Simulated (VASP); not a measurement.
Here is a VASP 6.6.1 calculation.

The input INCAR:

```
ALGO = Normal ; DIPOL = 0.5 0.5 0.500
EDIFF = 1E-6 ; ENCUT = 400
GGA = PE ; GGA_COMPAT = F
IDIPOL = 3 ; ISIF = 2
ISMEAR = 0 ; IVDW = 13
LASPH = T ; LCHARG = F
LDIPOL = T ; LREAL = F
LWAVE = F ; NBANDS = 32
NELM = 120 ; NELMDL = -8
PREC = Accurate ; SIGMA = 0.04
```

Contents of KPOINTS:

```
k-points
0
Gamma
  12 12 1
```

Contents of POSCAR:

```
HfZrS4
1.0
    3.6412541697      0.0000000000      0.0000000000
   -1.8206270848      3.1534186126      0.0000000000
    0.0000000000      0.0000000000     23.9800000000
S Hf Zr
4 1 1
Direct
    0.3333333333      0.6666666667      0.3064888145
    0.6666666667      0.3333333333      0.4268320074
    0.6666666667      0.3333333333      0.5720551550
    0.3333333333      0.6666666667      0.6937958514
    0.0000000000      0.0000000000      0.3666966967
    0.0000000000      0.0000000000      0.6328804325
```

Potentials or basis: VASP PAW PBE potentials, release 64 (S, Hf_pv, Zr_sv).

Command:

```console
$ cat potpaw_PBE.64/S/POTCAR potpaw_PBE.64/Hf_pv/POTCAR potpaw_PBE.64/Zr_sv/POTCAR > POTCAR
$ mpirun -np 1 vasp_std > vasp.out
```

Q: Predict the largest force.

A: 0.071 eV/Å.

Q: Estimate the dispersion energy per atom.

A: -0.223 eV.

Q: Predict the band gap on the k mesh.

A: 1.04 eV (least direct gap 1.68 eV).

Forces on the atoms (eV/Å):
```
S    0.000  0.000  0.065
S    0.000  0.000 -0.071
S    0.000  0.000 -0.003
S    0.000  0.000  0.007
Hf   0.000  0.000  0.001
Zr   0.000  0.000  0.001
```

Caveat: spin-orbit coupling is left out, which moves the levels of the heavy elements.

The PBE+D4 single point behind this (6 atoms in its input) needed 4.4 min of wall time on one MPI rank of Intel Xeon (Emerald Rapids). The host was shared with other jobs.
